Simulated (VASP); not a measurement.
A run of VASP 6.6.1 is set up as follows.

File INCAR:

```
SYSTEM = Mo
ALGO = Normal ; DIPOL = 0.5 0.5 0.658
EDIFF = 1E-6 ; ENCUT = 400
GGA = PE ; GGA_COMPAT = .FALSE.
IDIPOL = 3 ; ISIF = 2
ISMEAR = 1 ; LASPH = .TRUE.
LCHARG = .FALSE. ; LDIPOL = .TRUE.
LREAL = .FALSE. ; LWAVE = .FALSE.
NBANDS = 36 ; NELM = 120
NELMDL = -8 ; PREC = Accurate
SIGMA = 0.1
```

Contents of KPOINTS:

```
k-points
0
G
  12 12 1
  0 0 0
```

File POSCAR:

```
Mo
1.0
    3.0636050654      0.0000000000      0.0000000000
    0.0000000000      3.0636050654      0.0000000000
    0.0000000000      0.0000000000     25.6574416571
Mo
4
Direct
    0.0000000000      0.0000000000      0.5679675721
    0.5000000000      0.5000000000      0.6243716801
    1.0000000000      0.0000000000      0.6910494776
    0.5000000000      0.5000000000      0.7474462509
```

Potentials or basis: VASP PAW PBE potentials, release 64 (Mo_sv).

The run is started by

```sh
$ cat potpaw_PBE.64/Mo_sv/POTCAR > POTCAR
$ mpirun -np 1 vasp_std > vasp.out
```

(1) Predict the largest force.

(2) Estimate the band gap on the k mesh.

Results:

(1) 0.048 eV/Å.

(2) zero (bands 28 and 29 overlap by 2.19 eV).

Run time: the PBE single point behind this (4 atoms in its input) took 6.5 min (wall time) on one MPI rank of Intel Xeon 8481C. The host was shared with other jobs, which can slow a run.
